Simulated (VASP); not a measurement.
# AlCo in VASP: notebook

Runs on AlCo. Level: PBE. Tasks: single point.

Everything below comes from runs of VASP 6.6.1. Logs are shortened: lines on timing, memory, paths and dates and some standing lists are left out, and cuts for length are marked.

## 1. The cell of the first run

The cell holds a slab with vacuum, 4 atoms: a = 2.853 Å, b = 4.034 Å, c = 15.256 Å, α = 90.00°, β = 90.00°, γ = 90.00°.

## 2. Single point, PBE

INCAR reads:

```
  ALGO = Normal
  DIPOL = 0.5 0.5 0.500
  EDIFF = 1E-6
  ENCUT = 520
  GGA = PE
  IDIPOL = 3
  ISIF = 2
  ISMEAR = -1
  LASPH = T
  LCHARG = F
  LDIPOL = T
  LREAL = F
  LWAVE = F
  NBANDS = 20
  NELM = 80
  PREC = Accurate
  SIGMA = 0.1
```

KPOINTS reads:

```
k-points
0
Gamma
  13 9 1
```

POSCAR reads:

```
AlCo
1.0
    2.8528193275      0.0000000000      0.0000000000
    0.0000000000      4.0344957840      0.0000000000
    0.0000000000      0.0000000000     15.2561000000
Co Al
2 2
Direct
    0.7500000000      0.0000000000      0.4410966240
    0.7500000000      0.5000000000      0.5589033593
    0.2500000000      0.5000000000      0.4260601821
    0.2500000000      0.0000000000      0.5739398179
```

Potentials or basis: VASP PAW PBE potentials, release 64 (Co, Al).

Started as:

```sh
> cat potpaw_PBE.64/Co/POTCAR potpaw_PBE.64/Al/POTCAR > POTCAR
> mpirun -np 1 vasp_std > vasp.out
```

OUTCAR:

```text
EDIFF = 1E-6
   ENCUT = 520
   GGA = PE
   ISIF = 2
   ISMEAR = -1
   LASPH = T
   LREAL = F
   NELM = 80
   PREC = Accurate

 ion  position               nearest neighbor table
   1  0.750  0.000  0.441-   4 2.48   4 2.48   3 2.48   3 2.48   3 2.48   3 2.48   2 2.70   2 2.70

   2  0.750  0.500  0.559-   3 2.48   3 2.48   4 2.48   4 2.48   4 2.48   4 2.48   1 2.70   1 2.70

   3  0.250  0.500  0.426-   2 2.48   2 2.48   1 2.48   1 2.48   1 2.48   1 2.48   4 3.03   4 3.03

   4  0.250  0.000  0.574-   1 2.48   1 2.48   2 2.48   2 2.48   2 2.48   2 2.48   3 3.03   3 3.03

  LATTYP: Found a simple orthorhombic cell.
 ALAT       =     2.8528193275
 B/A-ratio  =     1.4142135624
 C/A-ratio  =     5.3477273702

  Lattice vectors:

 A1 = (   2.8528193275,   0.0000000000,   0.0000000000)
 A2 = (   0.0000000000,   4.0344957840,   0.0000000000)
 A3 = (   0.0000000000,   0.0000000000,  15.2561000000)

Analysis of symmetry for initial positions (statically):
=====================================================================
 Subroutine PRICEL returns:
 Original cell was already a primitive cell.

 Routine SETGRP: Setting up the symmetry group for a
 simple orthorhombic supercell.

 Subroutine GETGRP returns: Found  8 space group operations
 (whereof  2 operations were pure point group operations)
 out of a pool of  8 trial point group operations.

The static configuration has the point symmetry C_1h.
 The point group associated with its full space group is D_2h.

Analysis of symmetry for dynamics (positions and initial velocities):
=====================================================================
 Subroutine PRICEL returns:
 Original cell was already a primitive cell.

 Routine SETGRP: Setting up the symmetry group for a
 simple orthorhombic supercell.

 Subroutine GETGRP returns: Found  8 space group operations
 (whereof  2 operations were pure point group operations)
 out of a pool of  8 trial point group operations.

The dynamic configuration has the point symmetry C_1h.
 The point group associated with its full space group is D_2h.

 Subroutine INISYM returns: Found  8 space group operations
 (whereof  2 operations are pure point group operations),
 and found     1 'primitive' translations

----------------------------------------------------------------------------------------

                                     Primitive cell

  volume of cell :     175.5929

  direct lattice vectors                    reciprocal lattice vectors
     2.852819327  0.000000000  0.000000000     0.350530435  0.000000000  0.000000000
     0.000000000  4.034495784  0.000000000     0.000000000  0.247862448  0.000000000
     0.000000000  0.000000000 15.256100000     0.000000000  0.000000000  0.065547551

  length of vectors
     2.852819327  4.034495784 15.256100000     0.350530435  0.247862448  0.065547551

  position of ions in fractional coordinates (direct lattice)
     0.750000000  0.000000000  0.441096624
     0.750000000  0.500000000  0.558903359
     0.250000000  0.500000000  0.426060182
     0.250000000  0.000000000  0.573939818

  ion indices of the primitive-cell ions
   primitive index   ion index
                 1           1
                 2           2
                 3           3
                 4           4

----------------------------------------------------------------------------------------

 KPOINTS: k-points

Automatic generation of k-mesh.
 Grid dimensions read from file:
 generate k-points for:   13    9    1

 Generating k-lattice:

  Cartesian coordinates                     Fractional coordinates (reciprocal lattice)
     0.026963880  0.000000000  0.000000000     0.076923077  0.000000000  0.000000000
     0.000000000  0.027540272  0.000000000     0.000000000  0.111111111  0.000000000
     0.000000000  0.000000000  0.065547551     0.000000000  0.000000000  1.000000000

  Length of vectors
     0.026963880  0.027540272  0.065547551

  Shift w.r.t. Gamma in fractional coordinates (k-lattice)
     0.000000000  0.000000000  0.000000000

 Subroutine IBZKPT returns following result:
 ===========================================

 Found     35 irreducible k-points:

 Following reciprocal coordinates:
            Coordinates               Weight
  0.000000  0.000000  0.000000      1.000000
  0.076923  0.000000  0.000000      2.000000
  0.153846  0.000000  0.000000      2.000000
  0.230769  0.000000  0.000000      2.000000
  0.307692  0.000000  0.000000      2.000000
  0.384615  0.000000  0.000000      2.000000
[... 16 lines left out ...]
  0.076923  0.333333  0.000000      4.000000
  0.153846  0.333333  0.000000      4.000000
 [... further k-points ...]
   k-points           NKPTS =     35   k-points in BZ     NKDIM =     35   number of bands    NBANDS=     20
   number of dos      NEDOS =    301   number of ions     NIONS =      4
   total plane-waves  NPLWV =  86400
   dimension x,y,z NGX =    24 NGY =   30 NGZ =  120
   dimension x,y,z NGXF=    48 NGYF=   60 NGZF=  240
   ions per type =               2   2
   NGX,Y,Z   is equivalent  to a cutoff of  13.99, 12.36, 13.08 a.u.
   NGXF,Y,Z  is equivalent  to a cutoff of  27.97, 24.72, 26.15 a.u.
 SYSTEM =  unknown system
   PREC   = accura    normal or accurate (medium, high low for compatibility)
   ISTART =      0    job   : 0-new  1-cont  2-samecut
   ICHARG =      2    charge: 1-file 2-atom 10-const
   ISPIN  =      1    spin polarized calculation?
   LNONCOLLINEAR =      F non collinear calculations
   LSORBIT =      F    spin-orbit coupling
   LASPH  =      T    aspherical Exc in radial PAW
   ENCUT  =  520.0 eV  38.22 Ry    6.18 a.u.   5.30  7.50 28.37*2*pi/ulx,y,z
   NELM   =     80;   NELMIN=  2; NELMDL= -5     # of ELM steps
   EDIFF  = 0.1E-05   stopping-criterion for ELM
   LREAL  =      F    real-space projection
   EDIFFG = 0.1E-04   stopping-criterion for IOM
   NSW    =      0    number of steps for IOM
   IBRION =     -1    ionic relax: 0-MD 1-quasi-New 2-CG
   NFREE  =      0    steps in history (QN), initial steepest desc. (CG)
   ISIF   =      2    stress and relaxation
   ISYM   =      2    0-nonsym 1-usesym 2-fastsym
   POTIM  = 0.5000    time-step for ionic-motion
   TEBEG  =    0.0;   TEEND  =   0.0 temperature during run
   PSTRESS=    0.0 pullay stress
   NELECT =      24.0000    total number of electrons
   NUPDOWN=      -1.0000    fix difference up-down
   EMIN   =  10.00;   EMAX   =-10.00  energy-range for DOS
   EFERMI =   0.00;   METHOD = LEGACY
   ISMEAR =    -1;   SIGMA  =   0.10  broadening in eV -4-tet -1-fermi 0-gaus
   EFERMI_NEDOS =   21; number of points for ismear=-14 and -15
   IALGO  =     38    algorithm
   IMIX   =      4    mixing-type and parameters
     AMIX     =   0.40;   BMIX     =  1.00
     AMIX_MAG =   1.60;   BMIX_MAG =  1.00
  volume/ion in A,a.u.               =      43.90       296.24
  Fermi-wavevector in a.u.,A,eV,Ry     =   0.843289  1.593584  9.675588  0.711136
  Thomas-Fermi vector in A             =   1.958132
   LORBIT       =      0    0 simple, 1 ext, 2 COOP (PROOUT), +10 PAW based schemes
   GGA     = PE    functional components
   LHFCALC =     F    Hartree Fock is set to
   AEXX    =    0.0000 exact exchange contribution
   IVDW    =     0    specifies the selected vdW correction
   LEPSILON=     F    determine dielectric tensor
   LRPA    =     F    only Hartree local field effects (RPA)
 non-spin polarized calculation
  energy-cutoff  :      520.00
  volume of cell :      175.59
 maximum number of plane-waves:      4761
 NGX is ok and might be reduce to    24
   NGX = 11   NGY = 15   NGZ = 57

 number of electron      23.9999996 magnetization

 dipolmoment           0.000000      0.000000      0.000001 electrons x Angstroem

 Free energy of the ion-electron system (eV)
  ---------------------------------------------------
  ext. energy  EPLUGINS =         0.00000000
  ---------------------------------------------------
  free energy    TOTEN  =       -20.81911728 eV

  energy without entropy =      -20.63104467  energy(sigma->0) =      -20.72508098

 E-fermi :  -0.6451     XC(G=0):  -4.6097

 val. band max:       -0.6563229980   @ k =   0.1538   0.0000   0.0000
 cond. band min:      -0.6387306525   @ k =   0.3846   0.2222   0.0000
 fundamental gap:      0.0175923456
 Fermi energy:        -0.6451004118

 k-point     1 :       0.0000    0.0000    0.0000
  band No.  band energies     occupation
      1      -9.6436      2.00000
      2      -6.5212      2.00000
      3      -3.0656      2.00000
      4      -2.8080      2.00000
      5      -2.7514      2.00000
      6      -1.7873      1.99998
[... 12 lines left out ...]
     19       5.2460      0.00000
     20       5.6746      0.00000

 k-point     2 :       0.0769    0.0000    0.0000
  band No.  band energies     occupation
      1      -9.5346      2.00000
      2      -6.4258      2.00000
      3      -2.9856      2.00000
      4      -2.8007      2.00000
      5      -2.7687      2.00000
      6      -1.8569      1.99999
[... 12 lines left out ...]
     19       5.2371      0.00000
     20       5.7750      0.00000

 k-point     3 :       0.1538    0.0000    0.0000
  band No.  band energies     occupation
      1      -9.2102      2.00000
      2      -6.1449      2.00000
      3      -2.8430      2.00000
      4      -2.8231      2.00000
      5      -2.7634      2.00000
      6      -1.9985      2.00000
[... 12 lines left out ...]
     19       4.3301      0.00000
     20       5.8755      0.00000

 k-point     4 :       0.2308    0.0000    0.0000
  band No.  band energies     occupation
      1      -8.6790      2.00000
      2      -5.6951      2.00000
      3      -2.9961      2.00000
      4      -2.9872      2.00000
      5      -2.4733      2.00000
      6      -2.0656      2.00000
[... 429 lines left out ...]
 k-point    23 :       0.0769    0.3333    0.0000
  band No.  band energies     occupation
      1      -8.5192      2.00000
      2      -6.1501      2.00000
      3      -4.8492      2.00000
      4      -3.2593      2.00000
      5      -2.2743      2.00000
      6      -2.2584      2.00000
[... 12 lines left out ...]
     19       6.4211      0.00000
     20       6.8828      0.00000

 k-point    24 :       0.1538    0.3333    0.0000
  band No.  band energies     occupation
      1      -8.2135      2.00000
      2      -5.9324      2.00000
      3      -4.5344      2.00000
      4      -3.0333      2.00000
      5      -2.2493      2.00000
      6      -2.1711      2.00000
[... 12 lines left out ...]
     19       5.4140      0.00000
     20       7.0282      0.00000

 [... further k-points ...]

------------------------ aborting loop because EDIFF is reached ----------------------------------------

 vacuum level on the upper side and lower side of the slab       (xc-potential included)        -0.204        -0.204

  FORCE on cell =-STRESS in cart. coord.  units (eV):
  Direction    XX          YY          ZZ          XY          YZ          ZX
  --------------------------------------------------------------------------------------
  -------------------------------------------------------------------------------------
  Total       -4.8420741     -3.2663153     -0.0210771     -0.0000000      0.0000000     -0.0000000
  in kB      -44.1809397    -29.8031130     -0.1923154     -0.0000000      0.0000000     -0.0000000
  external PRESSURE =     -24.7254560 kB  Pullay stress =       0.0000000 kB

 VOLUME and BASIS-vectors are now :
 -----------------------------------------------------------------------------
  energy-cutoff  :      520.00
  volume of cell :      175.59
      direct lattice vectors                 reciprocal lattice vectors
     2.852819327  0.000000000  0.000000000     0.350530435  0.000000000  0.000000000
     0.000000000  4.034495784  0.000000000     0.000000000  0.247862448  0.000000000
     0.000000000  0.000000000 15.256100000     0.000000000  0.000000000  0.065547551

 POSITION                                       TOTAL-FORCE (eV/Angst)
 -----------------------------------------------------------------------------------
      2.13961      0.00000      6.72941         0.000000     -0.000000     -0.003753
      2.13961      2.01725      8.52669         0.000000      0.000000      0.003753
      0.71320      2.01725      6.50002         0.000000      0.000000      0.010680
      0.71320      0.00000      8.75608         0.000000      0.000000     -0.010680
 -----------------------------------------------------------------------------------
    total drift:                                0.000000      0.000000      0.000098

  FREE ENERGIE OF THE ION-ELECTRON SYSTEM (eV)
  ---------------------------------------------------
  free  energy   TOTEN  =       -20.8191172813 eV

  energy  without entropy=      -20.6310446739  energy(sigma->0) =      -20.72508098

 vacuum level on the upper side and lower side of the slab         3.879         3.879
```

It took 4.1 min on 1 thread of Intel Xeon 8259CL, shared host; peak memory 0.34 GiB.

What came out:

* Free energy: -20.8191 eV
* Largest force: 0.011 eV/Å
* Band gap on the k mesh: zero (bands 12 and 13 overlap by 0.72 eV)

Forces in eV/Å, atoms in the order of the input:
```
Co   0.000  0.000 -0.004
Co   0.000  0.000  0.004
Al   0.000  0.000  0.011
Al   0.000  0.000 -0.011
```

Caveat: the run has no spin polarisation. Spin polarisation is off, so any magnetic state and its effect on volume and gap are missing.

## 3. Single point, PBE

This run uses another cell than the first one.

INCAR reads:

```
SYSTEM = AlCo
ALGO = Normal
DIPOL = 0.5 0.5 0.500
EDIFF = 1E-6
ENCUT = 520
GGA = PE
IDIPOL = 3
ISIF = 2
ISMEAR = -1
LASPH = .True.
LCHARG = .False.
LDIPOL = .True.
LREAL = .False.
LWAVE = .False.
NBANDS = 20
NELM = 80
PREC = Accurate
SIGMA = 0.1
```

KPOINTS reads:

```
k-points
0
Gamma
  13 9 1
  0 0 0
```

POSCAR reads:

```
AlCo
1.0
    2.8528193275      0.0000000000      0.0000000000
    0.0000000000      4.0344957840      0.0000000000
    0.0000000000      0.0000000000     18.0172000000
Co Al
2 2
Direct
    0.7500000000      0.0000000000      0.4440188295
    0.7500000000      0.5000000000      0.5559811705
    0.2500000000      0.5000000000      0.4440188295
    0.2500000000      0.0000000000      0.5559811705
```

Potentials or basis: VASP PAW PBE potentials, release 64 (Co, Al).

Started as:

```sh
> cat potpaw_PBE.64/Co/POTCAR potpaw_PBE.64/Al/POTCAR > POTCAR
> mpirun -np 1 vasp_std > vasp.out
```

It took 5.4 min on 1 thread of Intel Xeon 8259CL, shared host; peak memory 0.38 GiB.

The run converged. Its results:

```
Free energy            : -20.7703 eV
Largest force          : 0.278 eV/Å
Band gap on the k mesh : zero (bands 12 and 13 overlap by 0.34 eV)
```

Forces on the atoms (eV/Å):
```
Co   0.000  0.000  0.278
Co   0.000  0.000 -0.278
Al   0.000  0.000 -0.177
Al   0.000  0.000  0.177
```

Levels at points of the mesh, in eV from the Fermi level:
| k point | band 9 | band 10 | band 11 | band 12 | band 13 | band 14 | band 15 | band 16 |
| --- | --- | --- | --- | --- | --- | --- | --- | --- |
| (0.00, 0.00, 0.00) | -0.59 | -0.45 | -0.39 | -0.39 | -0.21 | 0.16 | 3.48 | 3.73 |

Caveat: the run has no spin polarisation.

## 4. Single point, PBE

This run uses another cell than the first one.

INCAR reads:

```
  PREC = Accurate
  ENCUT = 520
  EDIFF = 1E-7
  ISMEAR = -1
  SIGMA = 0.1
  LREAL = F
  LASPH = T
  NELM = 100
  ALGO = Normal
  ISIF = 2
  LWAVE = F
  LCHARG = T
  LDIPOL = T
  IDIPOL = 3
  DIPOL = 0.5 0.5 0.500
  GGA = PE
  LELF = T
  LVHAR = T
  LVACPOTAV = T
  NBANDS = 20
```

KPOINTS reads:

```
regular mesh
0
Gamma
  13 9 1
```

POSCAR is that of step 3.

Started as:

```sh
> cat potpaw_PBE.64/Co/POTCAR potpaw_PBE.64/Al/POTCAR > POTCAR
> mpirun -np 1 vasp_std > vasp.out
```

Wall time 6 min (1 thread of Intel Xeon 8259CL, shared host); peak memory 0.38 GiB.

The run converged. Its results:

```yaml
Free_energy: -20.7703 eV
Largest_force: 0.278 eV/Å
Band_gap_on_the_k_mesh: zero (bands 12 and 13 overlap by 0.34 eV)
```

Forces in eV/Å, atoms in the order of the input:
```
Co   0.000  0.000  0.278
Co   0.000  0.000 -0.278
Al   0.000  0.000 -0.177
Al   0.000  0.000  0.177
```

Levels at points of the mesh, in eV from the Fermi level:
```csv
k point,band 10,band 11,band 12,band 13,band 14,band 15
"(0.00, 0.00, 0.00)",-0.45,-0.39,-0.39,-0.21,0.16,3.48
```

Caveat: the run has no spin polarisation.

## 5. Single point, PBE

This run uses another cell than the first one.

INCAR reads:

```
SYSTEM = AlCo
  PREC = Accurate
  ENCUT = 520
  EDIFF = 1E-6
  ISMEAR = -1
  SIGMA = 0.1
  LREAL = .FALSE.
  LASPH = .TRUE.
  NELM = 80
  ALGO = Normal
  ISIF = 2
  LWAVE = .FALSE.
  LCHARG = .TRUE.
  LDIPOL = .TRUE.
  IDIPOL = 3
  DIPOL = 0.5 0.5 0.500
  GGA = PE
  LELF = .TRUE.
  LVHAR = .TRUE.
  LVACPOTAV = .TRUE.
  NBANDS = 20
```

KPOINTS reads:

```
Automatic mesh
0
G
  13 9 1
  0 0 0
```

POSCAR reads:

```
AlCo
1.0
    2.8528193275      0.0000000000      0.0000000000
    0.0000000000      4.0344957840      0.0000000000
    0.0000000000      0.0000000000     18.0172000000
Co Al
2 2
Direct
    0.7500000000      0.0000000000      0.4501234526
    0.7500000000      0.5000000000      0.5498765404
    0.2500000000      0.5000000000      0.4373913154
    0.2500000000      0.0000000000      0.5626086916
```

Started as:

```sh
> cat potpaw_PBE.64/Co/POTCAR potpaw_PBE.64/Al/POTCAR > POTCAR
> mpirun -np 1 vasp_std > vasp.out
```

Wall time 5.9 min (1 thread of Intel Xeon 8259CL, shared host); peak memory 0.38 GiB.

The run converged. Its results:

* Free energy: -20.8192 eV
* Largest force: 0.011 eV/Å
* Band gap on the k mesh: zero (bands 12 and 13 overlap by 0.72 eV)

Forces on the atoms (eV/Å):
```
Co   0.000  0.000 -0.004
Co   0.000  0.000  0.004
Al   0.000  0.000  0.011
Al   0.000  0.000 -0.011
```

Levels at points of the mesh, in eV from the Fermi level:
| k point | band 8 | band 9 | band 10 | band 11 | band 12 | band 13 | band 14 | band 15 | band 16 | band 17 |
| --- | --- | --- | --- | --- | --- | --- | --- | --- | --- | --- |
| (0.00, 0.00, 0.00) | -0.79 | -0.62 | -0.59 | -0.32 | -0.29 | -0.24 | -0.01 | 3.79 | 3.80 | 4.14 |

Caveat: the run has no spin polarisation.

## 6. Summary

```csv
cell,gap on the mesh (eV),largest force (eV/Å)
"a = 2.853, b = 4.034, c = 15.256 Å, 4 atoms, atomic positions A",none,0.01
"a = 2.853, b = 4.034, c = 18.017 Å, 4 atoms, atomic positions B",none,0.28
"a = 2.853, b = 4.034, c = 18.017 Å, 4 atoms, atomic positions A",none,0.01
```

Alike in all rows: task single point; level PBE; potentials or basis VASP PAW PBE potentials, release 64 (Co, Al); no spin polarisation; k mesh 13 × 9 × 1; cutoff (eV) 520; smearing fermi-dirac 0.1 eV.

Caveats: the run has no spin polarisation.

Absolute energies hang on the potentials; compare differences alone.

The gap in the log of VASP goes by the Fermi energy; the results here count the filled bands.